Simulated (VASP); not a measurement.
# CdSe (R3m) in VASP: single point with HSE06

Aim: the single point of CdSe with HSE06.

All numbers are computed with VASP 6.6.1; they aren't measurements. Logs are shortened: lines on timing, memory, paths and dates and some standing lists are left out, and cuts for length are marked.

## 1. The cell of the first run

Symmetry: R3m, No. 160, trigonal system. The conventional cell has a = 4.188 Å, b = 4.188 Å, c = 10.958 Å, α = 90.00°, β = 90.00°, γ = 120.00°. Within 3.5 Å of Cd (site symmetry 3m) lie 4 Se at 2.62 to 2.63 Å. Within 3.5 Å of Se (site symmetry 3m) lie 4 Cd at 2.62 to 2.63 Å.

## 2. Single point, HSE06 (epitaxial 111 strain -3.5%)

The input, POSCAR:

```
CdSe
1.0
    0.1343670592      3.0960028022      3.0960028022
    3.0960028022      0.1343670592      3.0960028022
    3.0960028022      3.0960028022      0.1343670592
Cd Se
1 1
Direct
    0.0047784739      0.0047784739      0.0047784739
    0.2452215261      0.2452215261      0.2452215261
```

The input, INCAR.step1:

```
ALGO = Normal
EDIFF = 1E-5
ENCUT = 520
GGA = PE
ISIF = 2
ISMEAR = 0
KPAR = 2
LASPH = True
LCHARG = False
LREAL = False
LWAVE = True
NBANDS = 16
NELM = 60
PREC = Accurate
SIGMA = 0.01
```

The input, INCAR.step2:

```
ALGO = Normal
EDIFF = 1E-6
ENCUT = 520
GGA = PE
HFSCREEN = 0.2079
ISIF = 2
ISMEAR = 0
ISTART = 1
KPAR = 2
LASPH = True
LCHARG = False
LHFCALC = True
LREAL = False
LWAVE = False
NBANDS = 16
NELM = 60
PREC = Accurate
PRECFOCK = Normal
SIGMA = 0.01
```

The input, KPOINTS:

```
k-points
0
Gamma
  6 6 6
```

Potentials or basis: VASP PAW PBE potentials, release 64 (Cd, Se).

On the command line:

```bash
$ cat potpaw_PBE.64/Cd/POTCAR potpaw_PBE.64/Se/POTCAR > POTCAR
$ cp INCAR.step1 INCAR
$ mpirun -np 2 vasp_std > vasp.out
$ cp INCAR.step2 INCAR
$ mpirun -np 2 vasp_std > vasp.out
```

OUTCAR:

```text
EDIFF = 1E-6
   ENCUT = 520
   GGA = PE
   HFSCREEN = 0.2079
   ISIF = 2
   ISMEAR = 0
   ISTART = 1
   LASPH = True
   LHFCALC = True
   LREAL = False
   NELM = 60
   PREC = Accurate
   PRECFOCK = Normal

 ion  position               nearest neighbor table
   1  0.005  0.005  0.005-   2 2.62   2 2.62   2 2.62   2 2.63
   2  0.245  0.245  0.245-   1 2.62   1 2.62   1 2.62   1 2.63

  LATTYP: Found a trigonal (rhomboedric) cell.
 ALAT       =     4.3804704324
 COS(alpha) =     0.5428888877

  Lattice vectors:

 A1 = (   0.1343670592,   3.0960028022,   3.0960028022)
 A2 = (   3.0960028022,   0.1343670592,   3.0960028022)
 A3 = (   3.0960028022,   3.0960028022,   0.1343670592)

Analysis of symmetry for initial positions (statically):
=====================================================================
 Subroutine PRICEL returns:
 Original cell was already a primitive cell.

 Routine SETGRP: Setting up the symmetry group for a
 trigonal (rhombohedral) supercell.

 Subroutine GETGRP returns: Found  6 space group operations
 (whereof  6 operations were pure point group operations)
 out of a pool of 12 trial point group operations.

The static configuration has the point symmetry C_3v.

Analysis of symmetry for dynamics (positions and initial velocities):
=====================================================================
 Subroutine PRICEL returns:
 Original cell was already a primitive cell.

 Routine SETGRP: Setting up the symmetry group for a
 trigonal (rhombohedral) supercell.

 Subroutine GETGRP returns: Found  6 space group operations
 (whereof  6 operations were pure point group operations)
 out of a pool of 12 trial point group operations.

The dynamic configuration has the point symmetry C_3v.

 Subroutine INISYM returns: Found  6 space group operations
 (whereof  6 operations are pure point group operations),
 and found     1 'primitive' translations

----------------------------------------------------------------------------------------

                                     Primitive cell

  volume of cell :      55.4904

  direct lattice vectors                    reciprocal lattice vectors
     0.134367059  3.096002802  3.096002802    -0.172411343  0.165239903  0.165239903
     3.096002802  0.134367059  3.096002802     0.165239903 -0.172411343  0.165239903
     3.096002802  3.096002802  0.134367059     0.165239903  0.165239903 -0.172411343

  length of vectors
     4.380470432  4.380470432  4.380470432     0.290403379  0.290403379  0.290403379

  position of ions in fractional coordinates (direct lattice)
     0.004778474  0.004778474  0.004778474
     0.245221526  0.245221526  0.245221526

  ion indices of the primitive-cell ions
   primitive index   ion index
                 1           1
                 2           2

----------------------------------------------------------------------------------------

 KPOINTS: k-points

Automatic generation of k-mesh.
 Grid dimensions read from file:
 generate k-points for:    6    6    6

 Generating k-lattice:

  Cartesian coordinates                     Fractional coordinates (reciprocal lattice)
    -0.028735224  0.027539984  0.027539984     0.166666667  0.000000000  0.000000000
     0.027539984 -0.028735224  0.027539984     0.000000000  0.166666667  0.000000000
     0.027539984  0.027539984 -0.028735224     0.000000000  0.000000000  0.166666667

  Length of vectors
     0.048400563  0.048400563  0.048400563

  Shift w.r.t. Gamma in fractional coordinates (k-lattice)
     0.000000000  0.000000000  0.000000000

 Subroutine IBZKPT returns following result:
 ===========================================

 Found     32 irreducible k-points:

 Following reciprocal coordinates:
            Coordinates               Weight
  0.000000  0.000000  0.000000      1.000000
  0.166667  0.000000  0.000000      6.000000
  0.333333 -0.000000 -0.000000      6.000000
  0.500000  0.000000  0.000000      3.000000
  0.166667  0.166667  0.000000      6.000000
  0.333333  0.166667 -0.000000     12.000000
[... 16 lines left out ...]
  0.500000  0.500000  0.166667      6.000000
 -0.333333  0.500000  0.166667     12.000000
 [... further k-points ...]
   k-points           NKPTS =     32   k-points in BZ     NKDIM =    216   number of bands    NBANDS=     16
   number of dos      NEDOS =    301   number of ions     NIONS =      2
   total plane-waves  NPLWV =  46656
   dimension x,y,z NGX =    36 NGY =   36 NGZ =   36
   dimension x,y,z NGXF=    72 NGYF=   72 NGZF=   72
   ions per type =               1   1
   NGX,Y,Z   is equivalent  to a cutoff of  13.66, 13.66, 13.66 a.u.
   NGXF,Y,Z  is equivalent  to a cutoff of  27.33, 27.33, 27.33 a.u.
 SYSTEM =  unknown system
   PREC   = accura    normal or accurate (medium, high low for compatibility)
   ISTART =      1    job   : 0-new  1-cont  2-samecut
   ICHARG =      0    charge: 1-file 2-atom 10-const
   ISPIN  =      1    spin polarized calculation?
   LNONCOLLINEAR =      F non collinear calculations
   LSORBIT =      F    spin-orbit coupling
   LASPH  =      T    aspherical Exc in radial PAW
   ENCUT  =  520.0 eV  38.22 Ry    6.18 a.u.   8.14  8.14  8.14*2*pi/ulx,y,z
   NELM   =     60;   NELMIN=  2; NELMDL=  0     # of ELM steps
   EDIFF  = 0.1E-05   stopping-criterion for ELM
   LREAL  =      F    real-space projection
   EDIFFG = 0.1E-04   stopping-criterion for IOM
   NSW    =      0    number of steps for IOM
   IBRION =     -1    ionic relax: 0-MD 1-quasi-New 2-CG
   NFREE  =      0    steps in history (QN), initial steepest desc. (CG)
   ISIF   =      2    stress and relaxation
   ISYM   =      3    0-nonsym 1-usesym 2-fastsym
   POTIM  = 0.5000    time-step for ionic-motion
   TEBEG  =    0.0;   TEEND  =   0.0 temperature during run
   PSTRESS=    0.0 pullay stress
   NELECT =      18.0000    total number of electrons
   NUPDOWN=      -1.0000    fix difference up-down
   EMIN   =  10.00;   EMAX   =-10.00  energy-range for DOS
   EFERMI =   0.00;   METHOD = LEGACY
   ISMEAR =     0;   SIGMA  =   0.01  broadening in eV -4-tet -1-fermi 0-gaus
   EFERMI_NEDOS =   21; number of points for ismear=-14 and -15
   IALGO  =     38    algorithm
   IMIX   =      1    mixing-type and parameters
     AMIX     =   0.40;   BMIX     =  1.00
     AMIX_MAG =   1.60;   BMIX_MAG =  1.00
  volume/ion in A,a.u.               =      27.75       187.23
  Fermi-wavevector in a.u.,A,eV,Ry     =   1.124846  2.125650 17.215152  1.265278
  Thomas-Fermi vector in A             =   2.261520
   LORBIT       =      0    0 simple, 1 ext, 2 COOP (PROOUT), +10 PAW based schemes
   GGA     = PE    functional components
   LHFCALC =     T    Hartree Fock is set to
   PRECFOCK=normal    Normal, Fast or Accurate (Low or Medium for compatibility)
   ENCUT4O =  -1.0   cutoff for four orbital integrals eV
   NKREDX  =     1    reduce k-point grid by
   NKREDY  =     1    reduce k-point grid by
   NKREDZ  =     1    reduce k-point grid by
   AEXX    =    0.2500 exact exchange contribution
   HFSCREEN=    0.2079 screening length (either q_TF or 0.3 A-1)
   HFSCREENC=   0.2079 screening length for correlation (either q_TF or 0.3 A-1)
   ENCUTFOCK=  -1.0 apply spherical cutoff to Coloumb kernel
   IVDW    =     0    specifies the selected vdW correction
   LEPSILON=     F    determine dielectric tensor
   LRPA    =     F    only Hartree local field effects (RPA)
 non-spin polarized calculation
 Gauss-broadening in eV      SIGMA  =   0.01
  energy-cutoff  :      520.00
  volume of cell :       55.49
 maximum number of plane-waves:      1514
 NGX is ok and might be reduce to    36

 number of electron      17.9999999 magnetization

 Free energy of the ion-electron system (eV)
  ---------------------------------------------------
  ext. energy  EPLUGINS =         0.00000000
  ---------------------------------------------------
  free energy    TOTEN  =        -6.80181683 eV

  energy without entropy =       -6.80181683  energy(sigma->0) =       -6.80181683

 E-fermi :   0.6889     XC(G=0):  -7.4457

 val. band max:        0.5694991227   @ k =   0.0000   0.0000   0.0000
 cond. band min:       1.9729694359   @ k =   0.0000   0.0000   0.0000
 fundamental gap:      1.4034703132
 Fermi energy:         0.6888981527

 k-point     1 :       0.0000    0.0000    0.0000
  band No.  band energies     occupation
      1     -13.3179      2.00000
      2      -8.7394      2.00000
      3      -8.7092      2.00000
      4      -8.7092      2.00000
      5      -8.3375      2.00000
      6      -8.3375      2.00000
[... 8 lines left out ...]
     15      12.7391      0.00000
     16      12.7391      0.00000

 k-point     2 :       0.1667    0.0000    0.0000
  band No.  band energies     occupation
      1     -13.2088      2.00000
      2      -8.7099      2.00000
      3      -8.6815      2.00000
      4      -8.6056      2.00000
      5      -8.3413      2.00000
      6      -8.3359      2.00000
[... 8 lines left out ...]
     15      11.8312      0.00000
     16      12.1051      0.00000

 k-point     3 :       0.3333   -0.0000   -0.0000
  band No.  band energies     occupation
      1     -12.9896      2.00000
      2      -8.6526      2.00000
      3      -8.6387      2.00000
      4      -8.3425      2.00000
      5      -8.3177      2.00000
      6      -8.2631      2.00000
[... 8 lines left out ...]
     15      11.7717      0.00000
     16      12.6367      0.00000

 k-point     4 :       0.5000    0.0000    0.0000
  band No.  band energies     occupation
      1     -12.8808      2.00000
      2      -8.6307      2.00000
      3      -8.6251      2.00000
      4      -8.3284      2.00000
      5      -8.2993      2.00000
      6      -7.9654      2.00000
[... 8 lines left out ...]
     15      13.0247      0.00000
     16      14.6205      0.00000
[... 324 lines left out ...]
 k-point    22 :      -0.1667    0.3333    0.1667
  band No.  band energies     occupation
      1     -12.8529      2.00000
      2      -8.5822      2.00000
      3      -8.5630      2.00000
      4      -8.4077      2.00000
      5      -8.3078      2.00000
      6      -8.0187      2.00000
[... 8 lines left out ...]
     15      14.1942      0.00000
     16      15.1655      0.00000

 k-point    23 :       0.5000    0.5000    0.1667
  band No.  band energies     occupation
      1     -12.8052      2.00000
      2      -8.5361      2.00000
      3      -8.4987      2.00000
      4      -8.4370      2.00000
      5      -8.2966      2.00000
      6      -7.9603      2.00000
[... 8 lines left out ...]
     15      14.0603      0.00000
     16      14.5214      0.00000

 k-point    24 :      -0.3333    0.5000    0.1667
  band No.  band energies     occupation
      1     -12.7625      2.00000
      2      -8.5338      2.00000
      3      -8.5080      2.00000
      4      -8.4044      2.00000
      5      -8.3082      2.00000
      6      -7.8125      2.00000
[... 8 lines left out ...]
     15      14.2709      0.00000
     16      14.6632      0.00000

 [... further k-points ...]
[... 5 lines left out ...]
  --------------------------------------------------------------------------------------
  -------------------------------------------------------------------------------------
  Total        0.8506977      0.8506977      0.8506977     -0.3586676     -0.3586676     -0.3586676
  in kB       24.5622304     24.5622304     24.5622304    -10.3558242    -10.3558242    -10.3558242
  external PRESSURE =      24.5622304 kB  Pullay stress =       0.0000000 kB

 VOLUME and BASIS-vectors are now :
 -----------------------------------------------------------------------------
  energy-cutoff  :      520.00
  volume of cell :       55.49
      direct lattice vectors                 reciprocal lattice vectors
     0.134367059  3.096002802  3.096002802    -0.172411343  0.165239903  0.165239903
     3.096002802  0.134367059  3.096002802     0.165239903 -0.172411343  0.165239903
     3.096002802  3.096002802  0.134367059     0.165239903  0.165239903 -0.172411343

 POSITION                                       TOTAL-FORCE (eV/Angst)
 -----------------------------------------------------------------------------------
      0.03023      0.03023      0.03023        -0.011740     -0.011740     -0.011740
      1.55136      1.55136      1.55136         0.011740      0.011740      0.011740
 -----------------------------------------------------------------------------------
    total drift:                               -0.000080     -0.000070     -0.000096

  FREE ENERGIE OF THE ION-ELECTRON SYSTEM (eV)
  ---------------------------------------------------
  free  energy   TOTEN  =        -6.8018168260 eV

  energy  without entropy=       -6.8018168260  energy(sigma->0) =       -6.80181683
```

Run time: 42 min. Hardware: 2 MPI ranks of Intel Xeon 6975P-C (Granite Rapids), shared host; peak memory 0.34 GiB.

What came out:

- Free energy: -6.8018 eV
- Pressure: 2.5 GPa
- Largest force: 0.020 eV/Å
- Band gap on the k mesh: 1.40 eV

Forces in eV/Å, atoms in the order of the input:
```
Cd  -0.012 -0.012 -0.012
Se   0.012  0.012  0.012
```

Levels at points of the mesh, in eV from the valence-band top:
```tsv
k point	band 6	band 7	band 8	band 9	band 10	band 11	band 12	band 13
(0.00, 0.00, 0.00)	-8.91	-0.37	0.00	0.00	1.40	6.46	7.16	7.16
(0.50, 0.00, 0.00)	-8.53	-4.80	-1.15	-0.82	3.12	7.22	7.27	8.42
(0.50, 0.50, 0.00)	-8.48	-4.51	-2.31	-1.93	3.66	4.77	10.09	11.47
(0.50, 0.50, 0.50)	-8.65	-5.05	-0.74	-0.74	3.73	7.75	7.75	8.21
```

Caveat: the cell differs from its parent crystal (epitaxial 111 strain -3.5%); the structure was generated, so it needn't be the stable form of CdSe; the PAW data sets were made with another functional, which shifts forces and pressure a little.
